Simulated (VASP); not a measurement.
# As (R-3m) in VASP: further runs, part 2 of 2

VASP 6.6.1. Earlier steps stand in the parts before.

## Step 3: Relaxation of cell and atoms, LDA

This run uses another cell than the first one, of 20.89 Å³/atom.

Input file INCAR:

```
  PREC = Accurate
  ENCUT = 600
  EDIFF = 1E-6
  ISMEAR = 0
  SIGMA = 0.1
  LREAL = F
  LASPH = T
  NELM = 80
  ALGO = Fast
  ISIF = 3
  LWAVE = F
  LCHARG = F
  IBRION = 2
  NSW = 70
  EDIFFG = -0.005
```

Input file KPOINTS:

```
regular mesh
0
Gamma
  15 15 15
```

Input file POSCAR:

```
As
1.0
    1.8914380032      1.0920222403      3.3713915085
   -1.8914380032      1.0920222403      3.3713915085
    0.0000000000     -2.1840444806      3.3713915084
As
2
Direct
    0.7697136435      0.7697136435      0.7697136435
    0.2302863565      0.2302863565      0.2302863565
```

Potentials or basis: VASP PAW LDA potentials, release 64 (As).

On the command line:

```bash
$ cat potpaw_LDA.64/As/POTCAR > POTCAR
$ mpirun -np 1 vasp_std > vasp.out
```

OUTCAR:

```text
PREC = Accurate
   ENCUT = 600
   EDIFF = 1E-6
   ISMEAR = 0
   LREAL = F
   LASPH = T
   NELM = 80
   ISIF = 3
   IBRION = 2
   NSW = 70
   EDIFFG = -0.005

 ion  position               nearest neighbor table
   1  0.770  0.770  0.770-   2 2.53   2 2.53   2 2.53
   2  0.230  0.230  0.230-   1 2.53   1 2.53   1 2.53

  LATTYP: Found a trigonal (rhomboedric) cell.
 ALAT       =     4.0170052274
 COS(alpha) =     0.5565859772

  Lattice vectors:

 A1 = (   1.8914380032,   1.0920222403,   3.3713915085)
 A2 = (  -1.8914380032,   1.0920222403,   3.3713915085)
 A3 = (   0.0000000000,  -2.1840444806,   3.3713915084)

Analysis of symmetry for initial positions (statically):
=====================================================================
 Subroutine PRICEL returns:
 Original cell was already a primitive cell.

 Routine SETGRP: Setting up the symmetry group for a
 trigonal (rhombohedral) supercell.

 Subroutine GETGRP returns: Found 12 space group operations
 (whereof 12 operations were pure point group operations)
 out of a pool of 12 trial point group operations.

The static configuration has the point symmetry D_3d.

Analysis of symmetry for dynamics (positions and initial velocities):
=====================================================================
 Subroutine PRICEL returns:
 Original cell was already a primitive cell.

 Routine SETGRP: Setting up the symmetry group for a
 trigonal (rhombohedral) supercell.

 Subroutine GETGRP returns: Found 12 space group operations
 (whereof 12 operations were pure point group operations)
 out of a pool of 12 trial point group operations.

The dynamic configuration has the point symmetry D_3d.

 Subroutine INISYM returns: Found 12 space group operations
 (whereof 12 operations are pure point group operations),
 and found     1 'primitive' translations

----------------------------------------------------------------------------------------

                                     Primitive cell

  volume of cell :      41.7815

  direct lattice vectors                    reciprocal lattice vectors
     1.891438003  1.092022240  3.371391508     0.264349135  0.152622044  0.098871143
    -1.891438003  1.092022240  3.371391508    -0.264349135  0.152622044  0.098871143
     0.000000000 -2.184044481  3.371391508     0.000000000 -0.305244088  0.098871143

  length of vectors
     4.017005227  4.017005227  4.017005227     0.320857377  0.320857377  0.320857377

  position of ions in fractional coordinates (direct lattice)
     0.769713643  0.769713643  0.769713643
     0.230286357  0.230286357  0.230286357

  ion indices of the primitive-cell ions
   primitive index   ion index
                 1           1
                 2           2

----------------------------------------------------------------------------------------

 KPOINTS: regular mesh

Automatic generation of k-mesh.
 Grid dimensions read from file:
 generate k-points for:   15   15   15

[... 43 lines left out ...]
  0.200000  0.133333  0.000000     12.000000
 [... further k-points ...]
   k-points           NKPTS =    344   k-points in BZ     NKDIM =    344   number of bands    NBANDS=      9
   number of dos      NEDOS =    301   number of ions     NIONS =      2
   total plane-waves  NPLWV =  32768
   dimension x,y,z NGX =    32 NGY =   32 NGZ =   32
   dimension x,y,z NGXF=    64 NGYF=   64 NGZF=   64
   ions per type =               2
   NGX,Y,Z   is equivalent  to a cutoff of  13.24, 13.24, 13.24 a.u.
   NGXF,Y,Z  is equivalent  to a cutoff of  26.49, 26.49, 26.49 a.u.
 SYSTEM =  unknown system
   PREC   = accura    normal or accurate (medium, high low for compatibility)
   ISTART =      0    job   : 0-new  1-cont  2-samecut
   ICHARG =      2    charge: 1-file 2-atom 10-const
   ISPIN  =      1    spin polarized calculation?
   LNONCOLLINEAR =      F non collinear calculations
   LSORBIT =      F    spin-orbit coupling
   LASPH  =      T    aspherical Exc in radial PAW
   ENCUT  =  600.0 eV  44.10 Ry    6.64 a.u.   8.02  8.02  8.02*2*pi/ulx,y,z
   NELM   =     80;   NELMIN=  2; NELMDL= -5     # of ELM steps
   EDIFF  = 0.1E-05   stopping-criterion for ELM
   LREAL  =      F    real-space projection
   EDIFFG = -.5E-02   stopping-criterion for IOM
   NSW    =     70    number of steps for IOM
   IBRION =      2    ionic relax: 0-MD 1-quasi-New 2-CG
   NFREE  =      1    steps in history (QN), initial steepest desc. (CG)
   ISIF   =      3    stress and relaxation
   ISYM   =      2    0-nonsym 1-usesym 2-fastsym
   POTIM  = 0.5000    time-step for ionic-motion
   TEBEG  =    0.0;   TEEND  =   0.0 temperature during run
   PSTRESS=    0.0 pullay stress
   NELECT =      10.0000    total number of electrons
   NUPDOWN=      -1.0000    fix difference up-down
   EMIN   =  10.00;   EMAX   =-10.00  energy-range for DOS
   EFERMI =   0.00;   METHOD = LEGACY
   ISMEAR =     0;   SIGMA  =   0.10  broadening in eV -4-tet -1-fermi 0-gaus
   EFERMI_NEDOS =   21; number of points for ismear=-14 and -15
   IALGO  =     68    algorithm
   IMIX   =      4    mixing-type and parameters
     AMIX     =   0.40;   BMIX     =  1.00
     AMIX_MAG =   1.60;   BMIX_MAG =  1.00
  volume/ion in A,a.u.               =      20.89       140.98
  Fermi-wavevector in a.u.,A,eV,Ry     =   1.016436  1.920786 14.056760  1.033143
  Thomas-Fermi vector in A             =   2.149780
   LORBIT       =      0    0 simple, 1 ext, 2 COOP (PROOUT), +10 PAW based schemes
   GGA     = CA    functional components
   LHFCALC =     F    Hartree Fock is set to
   AEXX    =    0.0000 exact exchange contribution
   IVDW    =     0    specifies the selected vdW correction
   LEPSILON=     F    determine dielectric tensor
   LRPA    =     F    only Hartree local field effects (RPA)
 conjugate gradient relaxation of ions
 non-spin polarized calculation
 RMM-DIIS sequential band-by-band and
 Gauss-broadening in eV      SIGMA  =   0.10
  energy-cutoff  :      600.00
  volume of cell :       41.78
 maximum number of plane-waves:      1414
   NGX = 15   NGY = 15   NGZ = 15

--------------------------------------- Ionic step        1  -------------------------------------------

 number of electron      10.0000000 magnetization

 number of electron       9.9999999 magnetization

 Free energy of the ion-electron system (eV)
  ---------------------------------------------------
  ext. energy  EPLUGINS =         0.00000000
  ---------------------------------------------------
  free energy    TOTEN  =       -10.77896822 eV

  energy without entropy =      -10.77836725  energy(sigma->0) =      -10.77866773

------------------------ aborting loop because EDIFF is reached ----------------------------------------

  FORCE on cell =-STRESS in cart. coord.  units (eV):
  Direction    XX          YY          ZZ          XY          YZ          ZX
  --------------------------------------------------------------------------------------
  -------------------------------------------------------------------------------------
  Total       -0.3698813     -0.3698813     -0.3740314      0.0000000     -0.0000000      0.0000000
  in kB      -14.1836796    -14.1836796    -14.3428233      0.0000000     -0.0000000      0.0000000
  external PRESSURE =     -14.2367275 kB  Pullay stress =       0.0000000 kB
[... 203 lines left out ...]
--------------------------------------- Ionic step        7  -------------------------------------------

 number of electron      10.0000000 magnetization

 Free energy of the ion-electron system (eV)
  ---------------------------------------------------
  ext. energy  EPLUGINS =         0.00000000
  ---------------------------------------------------
  free energy    TOTEN  =       -10.78283105 eV

  energy without entropy =      -10.78225095  energy(sigma->0) =      -10.78254100

 E-fermi :   5.9819     XC(G=0): -10.4079

 val. band max:        5.9798928673   @ k =   0.3333   0.1333   0.1333
 cond. band min:       6.0072450811   @ k =   0.3333   0.2000   0.2000
 fundamental gap:      0.0273522139
 Fermi energy:         5.9819496161

 k-point     1 :       0.0000    0.0000    0.0000
  band No.  band energies     occupation
      1      -9.3230      2.00000
      2       0.4814      2.00000
      3       3.5993      2.00000
      4       3.8683      2.00000
      5       3.8683      2.00000
      6       8.1753      0.00000
      7       9.1645      0.00000
      8       9.1645      0.00000
      9      12.4177      0.00000
[... 265 lines left out ...]
 k-point    24 :       0.2000    0.1333    0.0000
  band No.  band energies     occupation
      1      -8.8039      2.00000
      2      -1.1302      2.00000
      3       2.7344      2.00000
      4       3.1434      2.00000
      5       5.2528      2.00000
      6       6.9778      0.00000
      7       8.6432      0.00000
      8       9.6265      0.00000
      9      11.2720      0.00000

 [... further k-points ...]
[... 5 lines left out ...]
  --------------------------------------------------------------------------------------
  -------------------------------------------------------------------------------------
  Total       -0.0028407     -0.0028407     -0.0056821      0.0000000     -0.0000000      0.0000000
  in kB       -0.1114446     -0.1114446     -0.2229152      0.0000000     -0.0000000      0.0000000
  external PRESSURE =      -0.1486015 kB  Pullay stress =       0.0000000 kB
[... 17 lines left out ...]
  FREE ENERGIE OF THE ION-ELECTRON SYSTEM (eV)
  ---------------------------------------------------
  free  energy   TOTEN  =       -10.7828310538 eV

  energy  without entropy=      -10.7822509500  energy(sigma->0) =      -10.78254100

 reached required accuracy - stopping structural energy minimisation
```

Run time: 4.7 min. Hardware: 1 thread of Oxide Virtual Turin-like, shared host; peak memory 0.25 GiB.

What came out:

```yaml
Free_energy: -10.7828 eV
Relaxed_volume: 20.42 Å³/atom
Relaxed_cell: a = 3.971 Å, b = 3.971 Å, c = 3.971 Å, α = 56.62°, β = 56.62°, γ = 56.62°
Space_group_after_relaxing_to_0.1_Å: R-3m (No. 166)
Energy_gained_by_relaxing: 1.9 meV/atom
Ionic_steps: 7
Pressure_after_relaxing: 0.0 GPa
Largest_force_after_relaxing: 0.005 eV/Å
Band_gap_on_the_k_mesh: zero (bands 5 and 6 overlap by 0.14 eV)
```

Forces in eV/Å, atoms in the order of the input:
```
As   0.000  0.000  0.005
As   0.000  0.000 -0.005
```

Step by step:
```
step  energy change (eV)  largest force (eV/Å)  pressure (GPa)  volume (Å³)
   1              0.0000                0.0611           -1.42        41.78
   2             -0.0015                0.1461            0.99        40.67
   3             -0.0031                0.0584           -0.04        41.13
   4             -0.0034                0.0366           -0.04        41.05
   5             -0.0038                0.0182            0.03        40.85
   6             -0.0039                0.0055            0.00        40.84
   7             -0.0039                0.0046           -0.01        40.84
```

Final structure:
```
As
1.0
     1.88357    1.08748    3.32293
    -1.88357    1.08748    3.32293
     0.00000   -2.17496    3.32293
As
2
Direct
  0.76901 0.76901 0.76901
  0.23099 0.23099 0.23099
```

The gap in the log of VASP goes by the Fermi energy; the results here count the filled bands.